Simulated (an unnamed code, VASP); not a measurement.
# AlCu3: VASP beside the unnamed code

```
Al Cu
1.0
     4.17564    0.00000    0.00000
     0.00000    5.11832    0.00000
     0.00000    0.00000    4.47272
Al Cu
2 6
Direct
  0.00000 0.00000 0.66423
  0.50000 0.50000 0.33577
  0.00000 0.50000 0.66808
  0.50000 0.00000 0.33192
  0.00000 0.25102 0.16391
  0.00000 0.74898 0.16391
  0.50000 0.24898 0.83609
  0.50000 0.75102 0.83609
```

Alike in both runs: task single point; functional PBEsol; k mesh 8 × 8 × 8; occupations gaussian, width 0.15 eV; no spin polarisation.

|  | VASP | unnamed code |
| --- | --- | --- |
| version | VASP 6.6.1 | unnamed code |
| potentials or method | VASP PAW PBE potentials, release 64 (Al, Cu) | scalar-relativistic, plane waves, PAW |
| plane-wave cutoff (eV) | 520 | 420 |
| valence electrons in the cell | 72 | 120 |

|  | VASP | unnamed code | unnamed code less VASP |
| --- | --- | --- | --- |
| gap on the k mesh at the Fermi level (eV) | none | none | - |
| pressure (GPa) | 0.5 | 0.0 | -0.52 |

VASP's potentials were made for PBE, not for PBEsol. A gap of «none» marks a metal or a gap that the smearing closes. With one functional, cell and mesh, what is left measures potentials, basis and numerics. VASP's potentials hold 72 valence electrons a cell and the unnamed code's 120, so a difference there can come from the potentials and not from the codes.

Run times:

- unnamed code: 17 s of wall time on 2 threads of an Intel Xeon 6975P-C (Granite Rapids), started by `dft run input.yaml --threads 2 --pin off --max-ram 5120MiB --backend cpu --events-out ev --progress --plain --runs-dir out`.

Each run was timed once on a shared host, so it is rough. A run may also have computed things that aren't shown. The unnamed code was a development build.
